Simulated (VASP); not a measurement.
Ta3AsAu2O13: single point with PBEsol

Crystal: Ta3AsAu2O13.

```
CELL_PARAMETERS angstrom
5.38206 0.00000 0.00000
-2.69103 4.66100 0.00000
0.00000 0.00000 9.47066
ATOMIC_POSITIONS crystal
Ta 0.00000 0.00000 0.19608
Ta 0.00000 0.00000 0.80392
Ta 0.66667 0.33333 0.00000
As 0.00000 0.00000 0.50000
Au 0.33333 0.66667 0.26612
Au 0.33333 0.66667 0.73388
O 0.00000 0.00000 0.00000
O 0.23407 0.95652 0.36376
O 0.04348 0.27755 0.36376
O 0.72245 0.76593 0.36376
O 0.23407 0.95652 0.63624
O 0.04348 0.27755 0.63624
O 0.72245 0.76593 0.63624
O 0.38614 0.33952 0.85830
O 0.66048 0.04662 0.85830
O 0.95338 0.61386 0.85830
O 0.38614 0.33952 0.14170
O 0.66048 0.04662 0.14170
O 0.95338 0.61386 0.14170
```

```yaml
Program: VASP 6.6.1
Task: single point
Functional: PBEsol
Potentials_or_basis: VASP PAW PBE potentials, release 64 (Ta_sv_GW, As_d, Au_sv_GW, O)
Cutoff: 700 eV
k_mesh: 4 × 4 × 2
Occupations: fermi-dirac, width 0.05 eV
Spin: no spin polarisation
Dipole_correction: no
Further_INCAR_settings: LREAL = Auto; ALGO = Normal; EDIFF = 1e-06; NBANDS = 100
```

```yaml
Pressure: -0.1 GPa
Largest_force: 0.061 eV/Å
Band_gap_on_the_k_mesh: zero (bands 85 and 86 overlap by 0.03 eV)
```

Forces on the atoms (eV/Å):
```
Ta   0.000  0.000  0.061
Ta   0.000  0.000 -0.061
Ta   0.000  0.000  0.000
As   0.000  0.000  0.000
Au   0.000  0.000 -0.007
Au   0.000  0.000  0.007
O    0.000  0.000  0.000
O   -0.018  0.013  0.022
O   -0.003 -0.022  0.022
O    0.021  0.009  0.022
O   -0.018  0.013 -0.022
O   -0.003 -0.022 -0.022
O    0.021  0.009 -0.022
O    0.002  0.012  0.008
O   -0.011 -0.004  0.008
O    0.009 -0.007  0.008
O    0.002  0.012 -0.008
O   -0.011 -0.004 -0.008
O    0.009 -0.007 -0.008
```

Stress tensor (GPa, compression positive):
```
-0.17  0.00  0.00
 0.00 -0.17  0.00
 0.00  0.00  0.12
```

Levels at points of the mesh, in eV from the Fermi level:
| k point | band 82 | band 83 | band 84 | band 85 | band 86 | band 87 | band 88 | band 89 |
| --- | --- | --- | --- | --- | --- | --- | --- | --- |
| (0.00, 0.00, 0.00) | -1.37 | -1.37 | 0.00 | 0.00 | 0.23 | 0.23 | 0.96 | 2.34 |
| (0.50, 0.00, 0.00) | -1.12 | -1.00 | -0.31 | -0.07 | 0.05 | 0.28 | 1.88 | 2.15 |
| (0.00, 0.00, 0.50) | -1.31 | -1.31 | -0.05 | -0.05 | 0.29 | 0.29 | 1.39 | 2.50 |
| (0.50, 0.00, 0.50) | -1.22 | -1.00 | -0.24 | -0.08 | -0.03 | 0.25 | 2.23 | 2.25 |

Run time: 11 min on 1 thread of Intel(R) Xeon(R) Platinum 8559C (Emerald Rapids), with other jobs on the host, peak memory 0.58 GiB.

Caveat: the PAW data sets were made with another functional, which shifts forces and pressure a little; spin-orbit coupling is left out, which moves the levels of the heavy elements.
